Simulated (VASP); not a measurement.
# YbH3 (Fm-3m) in VASP: single point with PBE

Aim: the single point of YbH3 with PBE.

All numbers are computed with VASP 6.6.1; they aren't measurements. Logs are shortened: lines on timing, memory, paths and dates and some standing lists are left out, and cuts for length are marked.

### Step 1. The cell of the first run

Symmetry: Fm-3m, No. 225, cubic system. The conventional cell has a = 5.210 Å, b = 5.210 Å, c = 5.210 Å, α = 90.00°, β = 90.00°, γ = 90.00°. Within 3.0 Å of Yb (site symmetry m-3m) lie 14 H at 2.26 to 2.60 Å. Within 3.0 Å of H (site symmetry -43m) lie 4 Yb at 2.26 Å and 10 H at 2.26 to 2.60 Å. Within 3.0 Å of H (site symmetry m-3m) lie 8 H at 2.26 Å and 6 Yb at 2.60 Å.

### Step 2. Single point, PBE

INCAR

```
ALGO = Normal
EDIFF = 1E-6
ENCUT = 600
GGA = PE
GGA_COMPAT = False
ISIF = 2
ISMEAR = -1
LASPH = True
LCHARG = False
LMAXMIX = 6
LREAL = False
LWAVE = False
NBANDS = 22
NELM = 200
PREC = Accurate
SIGMA = 0.05
```

KPOINTS

```
k-points
0
Gamma
  8 8 8
```

POSCAR

```
YbH3
1.0
    0.0000000000      2.6049710000      2.6049710000
    2.6049710000      0.0000000000      2.6049710000
    2.6049710000      2.6049710000      0.0000000000
Yb H
1 3
Direct
    0.0000000000      0.0000000000      0.0000000000
    0.7500000000      0.7500000000      0.7500000000
    0.2500000000      0.2500000000      0.2500000000
    0.5000000000      0.5000000000      0.5000000000
```

Potentials or basis: VASP PAW PBE potentials, release 64 (Yb, H).

Command:

```console
$ cat potpaw_PBE.64/Yb/POTCAR potpaw_PBE.64/H/POTCAR > POTCAR
$ mpirun -np 1 vasp_std > vasp.out
```

OUTCAR:

```text
EDIFF = 1E-6
   ENCUT = 600
   GGA = PE
   ISIF = 2
   ISMEAR = -1
   LASPH = True
   LREAL = False
   NELM = 200
   PREC = Accurate

 ion  position               nearest neighbor table
   1  0.000  0.000  0.000-   2 2.26   2 2.26   2 2.26   2 2.26   3 2.26   3 2.26   3 2.26   3 2.26

   2  0.750  0.750  0.750-   1 2.26   1 2.26   1 2.26   1 2.26
   3  0.250  0.250  0.250-   1 2.26   1 2.26   1 2.26   1 2.26
   4  0.500  0.500  0.500-

  LATTYP: Found a face centered cubic cell.
 ALAT       =     5.2099420000

  Lattice vectors:

 A1 = (   0.0000000000,   2.6049710000,   2.6049710000)
 A2 = (   2.6049710000,   0.0000000000,   2.6049710000)
 A3 = (   2.6049710000,   2.6049710000,   0.0000000000)

Analysis of symmetry for initial positions (statically):
=====================================================================
 Subroutine PRICEL returns:
 Original cell was already a primitive cell.

 Routine SETGRP: Setting up the symmetry group for a
 face centered cubic supercell.

 Subroutine GETGRP returns: Found 48 space group operations
 (whereof 48 operations were pure point group operations)
 out of a pool of 48 trial point group operations.

The static configuration has the point symmetry O_h .

Analysis of symmetry for dynamics (positions and initial velocities):
=====================================================================
 Subroutine PRICEL returns:
 Original cell was already a primitive cell.

 Routine SETGRP: Setting up the symmetry group for a
 face centered cubic supercell.

 Subroutine GETGRP returns: Found 48 space group operations
 (whereof 48 operations were pure point group operations)
 out of a pool of 48 trial point group operations.

The dynamic configuration has the point symmetry O_h .

 Subroutine INISYM returns: Found 48 space group operations
 (whereof 48 operations are pure point group operations),
 and found     1 'primitive' translations

----------------------------------------------------------------------------------------

                                     Primitive cell

  volume of cell :      35.3540

[... 86 lines left out ...]
   ISPIN  =      1    spin polarized calculation?
   LNONCOLLINEAR =      F non collinear calculations
   LSORBIT =      F    spin-orbit coupling
   LASPH  =      T    aspherical Exc in radial PAW
   ENCUT  =  600.0 eV  44.10 Ry    6.64 a.u.   7.36  7.36  7.36*2*pi/ulx,y,z
   NELM   =    200;   NELMIN=  2; NELMDL= -5     # of ELM steps
   EDIFF  = 0.1E-05   stopping-criterion for ELM
   LREAL  =      F    real-space projection
   EDIFFG = 0.1E-04   stopping-criterion for IOM
   NSW    =      0    number of steps for IOM
   IBRION =     -1    ionic relax: 0-MD 1-quasi-New 2-CG
   NFREE  =      0    steps in history (QN), initial steepest desc. (CG)
   ISIF   =      2    stress and relaxation
   ISYM   =      2    0-nonsym 1-usesym 2-fastsym
   POTIM  = 0.5000    time-step for ionic-motion
   TEBEG  =    0.0;   TEEND  =   0.0 temperature during run
   PSTRESS=    0.0 pullay stress
   NELECT =      27.0000    total number of electrons
   NUPDOWN=      -1.0000    fix difference up-down
   EMIN   =  10.00;   EMAX   =-10.00  energy-range for DOS
   EFERMI =   0.00;   METHOD = LEGACY
   ISMEAR =    -1;   SIGMA  =   0.05  broadening in eV -4-tet -1-fermi 0-gaus
   EFERMI_NEDOS =   21; number of points for ismear=-14 and -15
   IALGO  =     38    algorithm
   IMIX   =      4    mixing-type and parameters
     AMIX     =   0.40;   BMIX     =  1.00
     AMIX_MAG =   1.60;   BMIX_MAG =  1.00
  volume/ion in A,a.u.               =       8.84        59.65
  Fermi-wavevector in a.u.,A,eV,Ry     =   1.496407  2.827800 30.466645  2.239235
  Thomas-Fermi vector in A             =   2.608428
   LORBIT       =      0    0 simple, 1 ext, 2 COOP (PROOUT), +10 PAW based schemes
   GGA     = PE    functional components
   LHFCALC =     F    Hartree Fock is set to
   AEXX    =    0.0000 exact exchange contribution
   IVDW    =     0    specifies the selected vdW correction
   LEPSILON=     F    determine dielectric tensor
   LRPA    =     F    only Hartree local field effects (RPA)
 non-spin polarized calculation
  energy-cutoff  :      600.00
  volume of cell :       35.35
 maximum number of plane-waves:      1243
 NGX is ok and might be reduce to    30

 number of electron      26.9999996 magnetization

 Free energy of the ion-electron system (eV)
  ---------------------------------------------------
  ext. energy  EPLUGINS =         0.00000000
  ---------------------------------------------------
  free energy    TOTEN  =       -15.24325999 eV

  energy without entropy =      -15.22122021  energy(sigma->0) =      -15.23224010

 E-fermi :   1.3727     XC(G=0): -10.8781

 val. band max:        1.3389591367   @ k =   0.3750   0.2500   0.0000
 cond. band min:       1.4617420451   @ k =  -0.1250   0.1250   0.0000
 fundamental gap:      0.1227829084
 Fermi energy:         1.3726554381

 k-point     1 :       0.0000    0.0000    0.0000
  band No.  band energies     occupation
      1     -49.6995      2.00000
      2     -21.7255      2.00000
      3     -21.7255      2.00000
      4     -21.7255      2.00000
      5      -7.0680      2.00000
      6      -0.0087      2.00000
[... 589 lines left out ...]
     21      13.3079      0.00000
     22      14.8672      0.00000

 [... further k-points ...]

------------------------ aborting loop because EDIFF is reached ----------------------------------------

  FORCE on cell =-STRESS in cart. coord.  units (eV):
  Direction    XX          YY          ZZ          XY          YZ          ZX
  --------------------------------------------------------------------------------------
  -------------------------------------------------------------------------------------
  Total       -2.0493407     -2.0493407     -2.0493407     -0.0000000     -0.0000000      0.0000000
  in kB      -92.8722741    -92.8722741    -92.8722741     -0.0000000     -0.0000000      0.0000000
  external PRESSURE =     -92.8722741 kB  Pullay stress =       0.0000000 kB

 VOLUME and BASIS-vectors are now :
 -----------------------------------------------------------------------------
  energy-cutoff  :      600.00
  volume of cell :       35.35
      direct lattice vectors                 reciprocal lattice vectors
     0.000000000  2.604971000  2.604971000    -0.191940716  0.191940716  0.191940716
     2.604971000  0.000000000  2.604971000     0.191940716 -0.191940716  0.191940716
     2.604971000  2.604971000  0.000000000     0.191940716  0.191940716 -0.191940716

 POSITION                                       TOTAL-FORCE (eV/Angst)
 -----------------------------------------------------------------------------------
      0.00000      0.00000      0.00000         0.000000      0.000000     -0.000000
      3.90746      3.90746      3.90746         0.000000     -0.000000     -0.000000
      1.30249      1.30249      1.30249        -0.000000      0.000000      0.000000
      2.60497      2.60497      2.60497         0.000000      0.000000     -0.000000
 -----------------------------------------------------------------------------------
    total drift:                                0.000000     -0.000000     -0.000000

  FREE ENERGIE OF THE ION-ELECTRON SYSTEM (eV)
  ---------------------------------------------------
  free  energy   TOTEN  =       -15.2432599898 eV

  energy  without entropy=      -15.2212202070  energy(sigma->0) =      -15.23224010
```

Wall time 57 s (1 thread of Intel Xeon 8481C, shared host); peak memory 0.2 GiB.

Results:

```
Free energy            : -15.2433 eV
Pressure               : -9.3 GPa
Band gap on the k mesh : zero (an odd number of electrons rules out a gap without spin polarisation)
```

Caveat: the cell stands under tension; spin-orbit coupling is left out, which moves the levels of the heavy elements; an odd number of electrons without spin polarisation forces a metal; a magnetic or distorted state may lie lower. Spin polarisation is off, so any magnetic state and its effect on volume and gap are missing.

The gap in the log of VASP goes by the Fermi energy; the results here count the filled bands.